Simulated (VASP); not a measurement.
## Rb: relaxation of cell and atoms with r2SCAN

Crystal: Rb.

```xyz
2
Lattice="0.0000 4.8550 4.8550 4.8550 0.0000 4.8550 4.8550 4.8550 0.0000" Properties=species:S:1:pos:R:3 pbc="T T T"
Rb    0.0000    0.0000    0.0000
Rb    2.4275    2.4275    2.4275
```

This isn't the form of Rb at room conditions, which is bcc.

```
Program                : VASP 6.6.1
Task                   : relaxation of cell and atoms
Functional             : r2SCAN
Potentials or basis    : VASP PAW PBE potentials, release 64 (Rb_sv)
Cutoff                 : 600 eV
k mesh                 : 5 × 5 × 5
Occupations            : methfessel-paxton, width 0.1 eV
Spin                   : no spin polarisation
Target pressure        : 15 GPa
Dipole correction      : no
Further INCAR settings : ALGO = Normal; EDIFF = 1e-06; IBRION = 2; EDIFFG = -0.02; NSW = 80; ISIF = 3
```

```
Relaxed volume                                             : 36.06 Å³/atom
Relaxed cell                                               : a = 4.672 Å, b = 4.672 Å, c = 4.672 Å, α = 60.00°, β = 60.00°, γ = 60.00°
Space group after relaxing (to 0.1 Å)                      : Fd-3m (No. 227)
Energy change on relaxing (the run minimises the enthalpy) : +1277.2 meV/atom
Ionic steps                                                : 21
Pressure after relaxing                                    : 15.0 GPa
```

The path:
| step | energy change (eV) | largest force (eV/Å) | pressure (GPa) | volume (Å³) |
| --- | --- | --- | --- | --- |
| 1 | 0.0000 | 0.0000 | 0.14 | 228.87 |
| 2 | 26.1503 | 0.0000 | 325.77 | 26.61 |
| 3 | 1.2905 | 0.0000 | 6.19 | 92.81 |
| 4 | 1.6681 | 0.0000 | 8.60 | 84.54 |
| 5 | 2.6955 | 0.0000 | 16.06 | 70.67 |
| 6 | 2.4993 | 0.0000 | 14.58 | 72.73 |
| 7 | 2.5001 | 0.0000 | 14.56 | 72.72 |
| 8 | 2.5024 | 0.0000 | 14.61 | 72.69 |
| 9 | 2.5024 | 0.0000 | 14.61 | 72.69 |
| 10 | 2.5024 | 0.0000 | 14.61 | 72.69 |
| 11 | 2.5025 | 0.0000 | 14.60 | 72.69 |
| 12 | 2.5026 | 0.0000 | 14.60 | 72.69 |
| 13 | 2.5029 | 0.0000 | 14.60 | 72.69 |
| 14 | 2.5035 | 0.0000 | 14.59 | 72.68 |
| 15 | 2.5046 | 0.0000 | 14.62 | 72.67 |
| 16 | 2.5068 | 0.0000 | 14.64 | 72.64 |
| 17 | 2.5113 | 0.0000 | 14.68 | 72.59 |
| 18 | 2.5202 | 0.0000 | 14.74 | 72.50 |
| 19 | 2.5383 | 0.0000 | 14.88 | 72.30 |
| 20 | 2.5748 | 0.0000 | 15.16 | 71.91 |
| 21 | 2.5543 | 0.0000 | 14.99 | 72.13 |

Final structure:
```
CELL_PARAMETERS angstrom
0.00000 3.30391 3.30391
3.30391 0.00000 3.30391
3.30391 3.30391 0.00000
ATOMIC_POSITIONS crystal
Rb 0.00000 0.00000 0.00000
Rb 0.25000 0.25000 0.25000
```

Levels at points of the mesh, in eV from the Fermi level:
| k point | band 6 | band 7 | band 8 | band 9 | band 10 | band 11 | band 12 | band 13 |
| --- | --- | --- | --- | --- | --- | --- | --- | --- |
| (0.00, 0.00, 0.00) | -13.28 | -13.28 | -13.28 | -2.21 | 2.49 | 2.49 | 3.88 | 3.88 |

Run time: 36 min on 1 thread of Intel(R) Xeon(R) Platinum 8488C (Sapphire Rapids), on a shared host, peak memory 0.55 GiB.

Caveat: the cell is relaxed towards a set pressure, so the run minimises the enthalpy, not the energy; the volume moved by over 15 % at a fixed basis, so the end points are rough; the PAW data sets were made with another functional, which shifts forces and pressure a little.
